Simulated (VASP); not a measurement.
# Hf4N (P-3m1) in VASP: a series of runs

Runs on Hf4N. Level: PBE. Tasks: single point.

Program: VASP 6.6.1. These are calculated values, not measurements. Logs are shortened: lines on timing, memory, paths and dates and some standing lists are left out, and cuts for length are marked.

**1. The cell of the first run**

The structure is trigonal, space group P-3m1 (No. 164). Conventional cell: a = 3.214 Å, b = 3.214 Å, c = 10.301 Å, α = 90.00°, β = 90.00°, γ = 120.00°. Within 3.0 Å of Hf (site symmetry 3m) lie 3 N at 2.26 Å. Hf (site symmetry 3m) has 12 Hf at 3.16 to 3.21 Å and 3 N at 4.30 Å within 4.3 Å. Within 3.0 Å of N (site symmetry -3m) lie 6 Hf at 2.26 Å.

**2. Single point, PBE**

Contents of INCAR:

```
PREC = Accurate
ENCUT = 600
EDIFF = 1E-6
ISMEAR = 0
SIGMA = 0.2
LREAL = False
LASPH = True
NELM = 120
ALGO = Normal
ISIF = 2
LWAVE = False
LCHARG = True
GGA = PE
LELF = True
LVHAR = True
NBANDS = 30
GGA_COMPAT = False
```

Contents of KPOINTS:

```
Automatic mesh
0
Gamma
  6 6 2
```

Contents of POSCAR:

```
Hf4N
1.0
    3.2137147936      0.0000000000      0.0000000000
   -1.6068573968      2.7831586518      0.0000000000
    0.0000000000      0.0000000000     10.3005396486
Hf N
4 1
Direct
    0.6666666667      0.3333333333      0.8743086527
    0.3333333333      0.6666666667      0.1256913473
    0.6666666667      0.3333333333      0.3760990134
    0.3333333333      0.6666666667      0.6239009866
    0.0000000000      0.0000000000      0.0000000000
```

Potentials or basis: VASP PAW PBE potentials, release 64 (Hf_pv, N).

Command:

```console
> cat potpaw_PBE.64/Hf_pv/POTCAR potpaw_PBE.64/N/POTCAR > POTCAR
> mpirun -np 1 vasp_std > vasp.out
```

OUTCAR:

```text
PREC = Accurate
   ENCUT = 600
   EDIFF = 1E-6
   ISMEAR = 0
   LREAL = False
   LASPH = True
   NELM = 120
   ISIF = 2
   GGA = PE

 ion  position               nearest neighbor table
   1  0.667  0.333  0.874-   5 2.26   5 2.26   5 2.26   4 3.18   4 3.18   4 3.18   2 3.19   2 3.19
                             2 3.19
   2  0.333  0.667  0.126-   5 2.26   5 2.26   5 2.26   3 3.18   3 3.18   3 3.18   1 3.19   1 3.19
                             1 3.19
   3  0.667  0.333  0.376-   4 3.16   4 3.16   4 3.16   2 3.18   2 3.18   2 3.18
   4  0.333  0.667  0.624-   3 3.16   3 3.16   3 3.16   1 3.18   1 3.18   1 3.18
   5  0.000  0.000  0.000-   1 2.26   2 2.26   1 2.26   2 2.26   1 2.26   2 2.26

  LATTYP: Found a hexagonal cell.
 ALAT       =     3.2137147936
 C/A-ratio  =     3.2051816387

  Lattice vectors:

 A1 = (   3.2137147936,   0.0000000000,   0.0000000000)
 A2 = (  -1.6068573968,   2.7831586518,   0.0000000000)
 A3 = (   0.0000000000,   0.0000000000,  10.3005396486)

Analysis of symmetry for initial positions (statically):
=====================================================================
 Subroutine PRICEL returns:
 Original cell was already a primitive cell.

 Routine SETGRP: Setting up the symmetry group for a
 hexagonal supercell.

 Subroutine GETGRP returns: Found 12 space group operations
 (whereof 12 operations were pure point group operations)
 out of a pool of 24 trial point group operations.

The static configuration has the point symmetry D_3d.

Analysis of symmetry for dynamics (positions and initial velocities):
=====================================================================
 Subroutine PRICEL returns:
 Original cell was already a primitive cell.

 Routine SETGRP: Setting up the symmetry group for a
 hexagonal supercell.

 Subroutine GETGRP returns: Found 12 space group operations
 (whereof 12 operations were pure point group operations)
 out of a pool of 24 trial point group operations.

The dynamic configuration has the point symmetry D_3d.

 Subroutine INISYM returns: Found 12 space group operations
 (whereof 12 operations are pure point group operations),
 and found     1 'primitive' translations

----------------------------------------------------------------------------------------

                                     Primitive cell

  volume of cell :      92.1309

  direct lattice vectors                    reciprocal lattice vectors
     3.213714794  0.000000000  0.000000000     0.311166380  0.179651993  0.000000000
    -1.606857397  2.783158652  0.000000000     0.000000000  0.359303987  0.000000000
     0.000000000  0.000000000 10.300539649     0.000000000  0.000000000  0.097082292

  length of vectors
     3.213714794  3.213714794 10.300539649     0.359303987  0.359303987  0.097082292

  position of ions in fractional coordinates (direct lattice)
     0.666666667  0.333333333  0.874308653
     0.333333333  0.666666667  0.125691347
     0.666666667  0.333333333  0.376099013
     0.333333333  0.666666667  0.623900987
     0.000000000  0.000000000  0.000000000

  ion indices of the primitive-cell ions
   primitive index   ion index
                 1           1
                 2           2
                 3           3
                 4           4
                 5           5

----------------------------------------------------------------------------------------

 KPOINTS: Automatic mesh

Automatic generation of k-mesh.
 Grid dimensions read from file:
 generate k-points for:    6    6    2

 Generating k-lattice:

  Cartesian coordinates                     Fractional coordinates (reciprocal lattice)
     0.051861063  0.029941999  0.000000000     0.166666667  0.000000000  0.000000000
     0.000000000  0.059883998  0.000000000     0.000000000  0.166666667  0.000000000
     0.000000000  0.000000000  0.048541146     0.000000000  0.000000000  0.500000000

  Length of vectors
     0.059883998  0.059883998  0.048541146

  Shift w.r.t. Gamma in fractional coordinates (k-lattice)
     0.000000000  0.000000000  0.000000000

 Subroutine IBZKPT returns following result:
 ===========================================

 Found     14 irreducible k-points:

 Following reciprocal coordinates:
            Coordinates               Weight
  0.000000  0.000000  0.000000      1.000000
  0.166667  0.000000  0.000000      6.000000
  0.333333  0.000000  0.000000      6.000000
  0.500000  0.000000  0.000000      3.000000
  0.166667  0.166667  0.000000      6.000000
  0.333333  0.166667  0.000000     12.000000
  0.333333  0.333333  0.000000      2.000000
  0.000000  0.000000  0.500000      1.000000
  0.166667  0.000000  0.500000      6.000000
  0.333333  0.000000  0.500000      6.000000
  0.500000  0.000000  0.500000      3.000000
  0.166667  0.166667  0.500000      6.000000
  0.333333  0.166667  0.500000     12.000000
  0.333333  0.333333  0.500000      2.000000
   k-points           NKPTS =     14   k-points in BZ     NKDIM =     14   number of bands    NBANDS=     30
   number of dos      NEDOS =    301   number of ions     NIONS =      5
   total plane-waves  NPLWV =  65856
   dimension x,y,z NGX =    28 NGY =   28 NGZ =   84
   dimension x,y,z NGXF=    56 NGYF=   56 NGZF=  168
   ions per type =               4   1
   NGX,Y,Z   is equivalent  to a cutoff of  14.48, 14.48, 13.56 a.u.
   NGXF,Y,Z  is equivalent  to a cutoff of  28.97, 28.97, 27.11 a.u.
 SYSTEM =  unknown system
   PREC   = accura    normal or accurate (medium, high low for compatibility)
   ISTART =      0    job   : 0-new  1-cont  2-samecut
   ICHARG =      2    charge: 1-file 2-atom 10-const
   ISPIN  =      1    spin polarized calculation?
   LNONCOLLINEAR =      F non collinear calculations
   LSORBIT =      F    spin-orbit coupling
   LASPH  =      T    aspherical Exc in radial PAW
   ENCUT  =  600.0 eV  44.10 Ry    6.64 a.u.   6.42  6.42 20.57*2*pi/ulx,y,z
   NELM   =    120;   NELMIN=  2; NELMDL= -5     # of ELM steps
   EDIFF  = 0.1E-05   stopping-criterion for ELM
   LREAL  =      F    real-space projection
   EDIFFG = 0.1E-04   stopping-criterion for IOM
   NSW    =      0    number of steps for IOM
   IBRION =     -1    ionic relax: 0-MD 1-quasi-New 2-CG
   NFREE  =      0    steps in history (QN), initial steepest desc. (CG)
   ISIF   =      2    stress and relaxation
   ISYM   =      2    0-nonsym 1-usesym 2-fastsym
   POTIM  = 0.5000    time-step for ionic-motion
   TEBEG  =    0.0;   TEEND  =   0.0 temperature during run
   PSTRESS=    0.0 pullay stress
   NELECT =      45.0000    total number of electrons
   NUPDOWN=      -1.0000    fix difference up-down
   EMIN   =  10.00;   EMAX   =-10.00  energy-range for DOS
   EFERMI =   0.00;   METHOD = LEGACY
   ISMEAR =     0;   SIGMA  =   0.20  broadening in eV -4-tet -1-fermi 0-gaus
   EFERMI_NEDOS =   21; number of points for ismear=-14 and -15
   IALGO  =     38    algorithm
   IMIX   =      4    mixing-type and parameters
     AMIX     =   0.40;   BMIX     =  1.00
     AMIX_MAG =   1.60;   BMIX_MAG =  1.00
  volume/ion in A,a.u.               =      18.43       124.35
  Fermi-wavevector in a.u.,A,eV,Ry     =   1.289270  2.436367 22.615841  1.662217
  Thomas-Fermi vector in A             =   2.421173
   LORBIT       =      0    0 simple, 1 ext, 2 COOP (PROOUT), +10 PAW based schemes
   GGA     = PE    functional components
   LHFCALC =     F    Hartree Fock is set to
   AEXX    =    0.0000 exact exchange contribution
   IVDW    =     0    specifies the selected vdW correction
   LEPSILON=     F    determine dielectric tensor
   LRPA    =     F    only Hartree local field effects (RPA)
 non-spin polarized calculation
 Gauss-broadening in eV      SIGMA  =   0.20
  energy-cutoff  :      600.00
  volume of cell :       92.13
 maximum number of plane-waves:      3107
 NGX is ok and might be reduce to    28

 number of electron      45.0000002 magnetization

 Free energy of the ion-electron system (eV)
  ---------------------------------------------------
  ext. energy  EPLUGINS =         0.00000000
  ---------------------------------------------------
  free energy    TOTEN  =       -51.68778023 eV

  energy without entropy =      -51.61108784  energy(sigma->0) =      -51.64943403

 E-fermi :   5.3067     XC(G=0): -11.5573

 val. band max:        5.2997796348   @ k =   0.1667   0.1667   0.5000
 cond. band min:       5.3661443504   @ k =   0.3333   0.3333   0.5000
 fundamental gap:      0.0663647156
 Fermi energy:         5.3067021614

 k-point     1 :       0.0000    0.0000    0.0000
  band No.  band energies     occupation
      1     -25.7640      2.00000
      2     -25.3078      2.00000
      3     -25.3002      2.00000
      4     -25.0412      2.00000
      5     -25.0412      2.00000
      6     -24.9944      2.00000
[... 22 lines left out ...]
     29       7.8073      0.00000
     30       7.8074      0.00000

 k-point     2 :       0.1667    0.0000    0.0000
  band No.  band energies     occupation
      1     -25.7019      2.00000
      2     -25.3423      2.00000
      3     -25.3293      2.00000
      4     -25.1744      2.00000
      5     -25.0949      2.00000
      6     -25.0897      2.00000
[... 22 lines left out ...]
     29       7.4589      0.00000
     30       7.9173      0.00000

 k-point     3 :       0.3333    0.0000    0.0000
  band No.  band energies     occupation
      1     -25.6384      2.00000
      2     -25.5412      2.00000
      3     -25.4349      2.00000
      4     -25.3795      2.00000
      5     -25.2832      2.00000
      6     -25.1772      2.00000
[... 22 lines left out ...]
     29       8.8688      0.00000
     30       8.9310      0.00000

 k-point     4 :       0.5000    0.0000    0.0000
  band No.  band energies     occupation
      1     -25.7371      2.00000
      2     -25.6514      2.00000
      3     -25.4944      2.00000
      4     -25.4055      2.00000
      5     -25.3552      2.00000
      6     -25.2185      2.00000
[... 286 lines left out ...]
     29       8.5137      0.00000
     30       8.5998      0.00000

 k-point    13 :       0.3333    0.1667    0.5000
  band No.  band energies     occupation
      1     -25.6633      2.00000
      2     -25.5817      2.00000
      3     -25.4544      2.00000
      4     -25.3992      2.00000
      5     -25.3155      2.00000
      6     -25.2826      2.00000
[... 22 lines left out ...]
     29       8.9227      0.00000
     30       9.2723      0.00000

 k-point    14 :       0.3333    0.3333    0.5000
  band No.  band energies     occupation
      1     -25.5639      2.00000
      2     -25.5191      2.00000
      3     -25.5191      2.00000
      4     -25.3922      2.00000
      5     -25.3768      2.00000
      6     -25.3768      2.00000
[... 22 lines left out ...]
     29       8.6523      0.00000
     30       9.1555      0.00000

------------------------ aborting loop because EDIFF is reached ----------------------------------------

  FORCE on cell =-STRESS in cart. coord.  units (eV):
  Direction    XX          YY          ZZ          XY          YZ          ZX
  --------------------------------------------------------------------------------------
  -------------------------------------------------------------------------------------
  Total       -0.5295014     -0.5295014     -0.1282502      0.0000000      0.0000000      0.0000000
  in kB       -9.2081505     -9.2081505     -2.2302997      0.0000000      0.0000000      0.0000000
  external PRESSURE =      -6.8822002 kB  Pullay stress =       0.0000000 kB

 VOLUME and BASIS-vectors are now :
 -----------------------------------------------------------------------------
  energy-cutoff  :      600.00
  volume of cell :       92.13
      direct lattice vectors                 reciprocal lattice vectors
     3.213714794  0.000000000  0.000000000     0.311166380  0.179651993  0.000000000
    -1.606857397  2.783158652  0.000000000     0.000000000  0.359303987  0.000000000
     0.000000000  0.000000000 10.300539649     0.000000000  0.000000000  0.097082292

 POSITION                                       TOTAL-FORCE (eV/Angst)
 -----------------------------------------------------------------------------------
      1.60686      0.92772      9.00585         0.000000      0.000000      0.067465
     -0.00000      1.85544      1.29469         0.000000      0.000000     -0.067465
      1.60686      0.92772      3.87402        -0.000000     -0.000000      0.051560
     -0.00000      1.85544      6.42652         0.000000      0.000000     -0.051560
      0.00000      0.00000      0.00000         0.000000      0.000000      0.000000
 -----------------------------------------------------------------------------------
    total drift:                                0.000000     -0.000000      0.000000

  FREE ENERGIE OF THE ION-ELECTRON SYSTEM (eV)
  ---------------------------------------------------
  free  energy   TOTEN  =       -51.6877802291 eV

  energy  without entropy=      -51.6110878385  energy(sigma->0) =      -51.64943403
```

Run time: 88 s. Hardware: 1 thread of Intel Xeon (Emerald Rapids), shared host; peak memory 0.25 GiB.

What came out:

* Free energy: -51.6878 eV
* Pressure: -0.7 GPa
* Largest force: 0.067 eV/Å
* Band gap on the k mesh: zero (an odd number of electrons rules out a gap without spin polarisation)

Forces in eV/Å, atoms in the order of the input:
```
Hf   0.000  0.000  0.067
Hf   0.000  0.000 -0.067
Hf   0.000  0.000  0.052
Hf   0.000  0.000 -0.052
N    0.000  0.000  0.000
```

Stress tensor (GPa, compression positive):
```
-0.92  0.00  0.00
 0.00 -0.92  0.00
 0.00  0.00 -0.22
```

Caveat: the k points lie up to 0.38 Å⁻¹ apart, too coarse for converged energies and pressures of a metal; spin-orbit coupling is left out, which moves the levels of the heavy elements.

**3. Single point, PBE**

Contents of INCAR:

```
SYSTEM = Hf4N
  ALGO = Normal
  EDIFF = 1E-6
  ENCUT = 600
  GGA = PE
  GGA_COMPAT = .FALSE.
  ISIF = 2
  ISMEAR = 0
  LASPH = .TRUE.
  LCHARG = .FALSE.
  LREAL = .FALSE.
  LWAVE = .FALSE.
  NBANDS = 30
  NELM = 120
  PREC = Accurate
  SIGMA = 0.1
```

Contents of KPOINTS:

```
k-points
0
G
  6 6 2
  0 0 0
```

POSCAR is that of step 2.

Potentials or basis: VASP PAW PBE potentials, release 64 (Hf_pv, N).

Command:

```console
> cat potpaw_PBE.64/Hf_pv/POTCAR potpaw_PBE.64/N/POTCAR > POTCAR
> mpirun -np 1 vasp_std > vasp.out
```

OUTCAR:

```text
SYSTEM = Hf4N
   EDIFF = 1E-6
   ENCUT = 600
   GGA = PE
   ISIF = 2
   ISMEAR = 0
   LASPH = .TRUE.
   LREAL = .FALSE.
   NELM = 120
   PREC = Accurate

 ion  position               nearest neighbor table
   1  0.667  0.333  0.874-   5 2.26   5 2.26   5 2.26   4 3.18   4 3.18   4 3.18   2 3.19   2 3.19
                             2 3.19
   2  0.333  0.667  0.126-   5 2.26   5 2.26   5 2.26   3 3.18   3 3.18   3 3.18   1 3.19   1 3.19
                             1 3.19
   3  0.667  0.333  0.376-   4 3.16   4 3.16   4 3.16   2 3.18   2 3.18   2 3.18
[... 657 lines left out ...]
  -------------------------------------------------------------------------------------
  Total       -0.5999967     -0.5999967     -0.1185482     -0.0000000      0.0000000     -0.0000000
  in kB      -10.4340797    -10.4340797     -2.0615812     -0.0000000      0.0000000     -0.0000000
  external PRESSURE =      -7.6432469 kB  Pullay stress =       0.0000000 kB

 VOLUME and BASIS-vectors are now :
 -----------------------------------------------------------------------------
  energy-cutoff  :      600.00
  volume of cell :       92.13
      direct lattice vectors                 reciprocal lattice vectors
     3.213714794  0.000000000  0.000000000     0.311166380  0.179651993  0.000000000
    -1.606857397  2.783158652  0.000000000     0.000000000  0.359303987  0.000000000
     0.000000000  0.000000000 10.300539649     0.000000000  0.000000000  0.097082292

 POSITION                                       TOTAL-FORCE (eV/Angst)
 -----------------------------------------------------------------------------------
      1.60686      0.92772      9.00585         0.000000     -0.000000      0.051094
     -0.00000      1.85544      1.29469        -0.000000      0.000000     -0.051094
      1.60686      0.92772      3.87402         0.000000      0.000000      0.020927
     -0.00000      1.85544      6.42652        -0.000000      0.000000     -0.020927
      0.00000      0.00000      0.00000        -0.000000      0.000000      0.000000
 -----------------------------------------------------------------------------------
    total drift:                                0.000000     -0.000000      0.000000

  FREE ENERGIE OF THE ION-ELECTRON SYSTEM (eV)
  ---------------------------------------------------
  free  energy   TOTEN  =       -51.6581450822 eV

  energy  without entropy=      -51.6368219790  energy(sigma->0) =      -51.64748353
```

Run time: 78 s. Hardware: 1 thread of Intel Xeon (Emerald Rapids), shared host; peak memory 0.25 GiB.

What came out:

| Item | Value |
| --- | --- |
| Free energy | -51.6581 eV |
| Pressure | -0.8 GPa |
| Largest force | 0.051 eV/Å |
| Band gap on the k mesh | zero (an odd number of electrons rules out a gap without spin polarisation) |

Forces in eV/Å, atoms in the order of the input:
```
Hf   0.000  0.000  0.051
Hf   0.000  0.000 -0.051
Hf   0.000  0.000  0.021
Hf   0.000  0.000 -0.021
N    0.000  0.000  0.000
```

Caveat: the k points lie up to 0.38 Å⁻¹ apart, too coarse for converged energies and pressures of a metal; spin-orbit coupling is left out, which moves the levels of the heavy elements.

The gap in the log of VASP goes by the Fermi energy; the results here count the filled bands.